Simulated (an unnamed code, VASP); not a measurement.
Given: the input of a run of VASP 6.6.1 on LiBr.

Contents of INCAR:

```
SYSTEM = LiBr
ALGO = Normal ; EDIFF = 1E-6
ENCUT = 750 ; GGA = PS
GGA_COMPAT = .False. ; ISIF = 2
ISMEAR = -1 ; LASPH = .True.
LCHARG = .True. ; LELF = .True.
LREAL = .False. ; LVHAR = .True.
LWAVE = .False. ; NBANDS = 12
NELM = 120 ; PREC = Accurate
SIGMA = 0.05
```

File KPOINTS:

```
k-points
0
Gamma
  8 8 8
  0 0 0
```

File POSCAR:

```
LiBr
1.0
    0.0000000000      2.7321887055      2.7321887055
    2.7321887055      0.0000000000      2.7321887055
    2.7321887055      2.7321887055      0.0000000000
Br Li
1 1
Direct
    0.5000000000      0.5000000000      0.5000000000
    0.0000000000      0.0000000000      0.0000000000
```

Potentials or basis: VASP PAW PBE potentials, release 64 (Br, Li_sv).

Run with:

```console
$ cat potpaw_PBE.64/Br/POTCAR potpaw_PBE.64/Li_sv/POTCAR > POTCAR
$ mpirun -np 1 vasp_std > vasp.out
```

Q: Translate it to the unnamed code. Potentials there: all-electron LAPW, scalar-relativistic.

A: As run (the cutoff follows the program's own potentials):

File input.yaml:

```yaml
crystal:
  lattice:
    - [0.0, 2.7321887055, 2.7321887055]
    - [2.7321887055, 0.0, 2.7321887055]
    - [2.7321887055, 2.7321887055, 0.0]
  atoms:
    - { symbol: Br, position: [0.5, 0.5, 0.5] }
    - { symbol: Li, position: [0.0, 0.0, 0.0] }
kpoints:
  mp_grid: { grid: [8, 8, 8] }
scf:
  occupations: { method: fermi_dirac, width: 0.05 }
hamiltonian:
  xc: pbesol
  pseudopotentials: { kind: all_electron, lapw: { basis_error: 0.0005 } }
output:
  forces: true
  stress: true
  eigenvalues: true
```

Potentials or basis: all-electron LAPW, scalar-relativistic.

The run is started by

```sh
$ dft run input.yaml --threads 1 --pin off --max-ram 3072MiB --backend cpu --events-out ev --progress --plain --runs-dir out
```

Both were run:

|  | VASP | unnamed code | unnamed code less VASP |
| --- | --- | --- | --- |
| gap on the k mesh at the Fermi level (eV) | 4.85 | 4.85 | -0.003 |
| least direct gap on the mesh (eV) | 4.85 | 4.85 | -0.003 |
| pressure (GPa) | -0.8 | -0.8 | +0.01 |

VASP's potentials were made for PBE, not for PBEsol. The unnamed code ran all-electron here, and VASP with PAW potentials.

Cost of the runs:

- unnamed code: 3.2 s of wall time on 1 thread of an Arm Neoverse V2, started by `dft run input.yaml --threads 1 --pin off --max-ram 3072MiB --backend cpu --events-out ev --progress --plain --runs-dir out`.

Each run was timed once on a host shared with other jobs, which can slow it. A time includes anything else that the run computed. The unnamed code was a development build.
